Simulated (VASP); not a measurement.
Write the native input for VASP 6.6.1 that does the following.

```
Task                   : single point
Functional             : PBE
Potentials or basis    : VASP PAW PBE potentials, release 64 (Cs_sv, V_sv, Co, N)
Cutoff                 : 520 eV
k mesh                 : 6 × 6 × 12
Occupations            : gaussian, width 0.1 eV
Spin                   : collinear spin, ferromagnetic start
Starting moments       : [0.0, 0.19, 2.65, 0.3, 0.3, 0.3] μB
Dipole correction      : no
Further INCAR settings : ALGO = Normal; EDIFF = 1e-07; NBANDS = 36
```

The structure of CsVCoN3 lies in POSCAR:

```
CsVCoN3
1.0
    5.6035588436      0.0000000000      0.0000000000
   -2.8017794218      4.8528243102      0.0000000000
    0.0000000000      0.0000000000      2.7859809440
Cs V Co N
1 1 1 3
Direct
    0.6666666667      0.3333333333      0.0000000000
    0.3333333333      0.6666666667      0.0000000000
    0.0000000000      0.0000000000      0.0000000000
    0.6431277376      0.8215638688      0.5000000000
    0.1784361312      0.8215638688      0.5000000000
    0.1784361312      0.3568722624      0.5000000000
```

The cell was generated, and may not be a known phase.

These files were run (other wordings do the same):

INCAR

```
SYSTEM = CsVCoN3
PREC = Accurate
ENCUT = 520
EDIFF = 1E-7
ISMEAR = 0
SIGMA = 0.1
LREAL = .FALSE.
LASPH = .TRUE.
NELM = 150
ALGO = Normal
ISIF = 2
LWAVE = .FALSE.
LCHARG = .FALSE.
ISPIN = 2
MAGMOM = 0 0.19 2.65 0.3 0.3 0.3
LORBIT = 11
LMAXMIX = 4
GGA = PE
NBANDS = 36
```

KPOINTS

```
regular mesh
0
G
  6 6 12
  0 0 0
```

Potentials or basis: VASP PAW PBE potentials, release 64 (Cs_sv, V_sv, Co, N).

Launch:

```sh
$ cat potpaw_PBE.64/Cs_sv/POTCAR potpaw_PBE.64/V_sv/POTCAR potpaw_PBE.64/Co/POTCAR potpaw_PBE.64/N/POTCAR > POTCAR
$ mpirun -np 1 vasp_std > vasp.out
```

Results of the run:

The pressure is 0.7 GPa. The net moment is 3.70 μB per cell. The site moments are Cs +0.00; V +0.23; Co +2.43; N +0.25 μB. The valence electrons inside the program's atomic spheres are Cs 6.79; V 11.52; Co 7.74; N 3.59.

Caveat: a cell with one magnetic atom can't hold antiferromagnetic order, which such compounds often take.

It took 13 min on 1 thread of Intel(R) Xeon(R) Platinum 8259CL CPU @ 2.50GHz (Skylake/Cascade Lake), with other jobs on the host, peak memory 0.37 GiB.
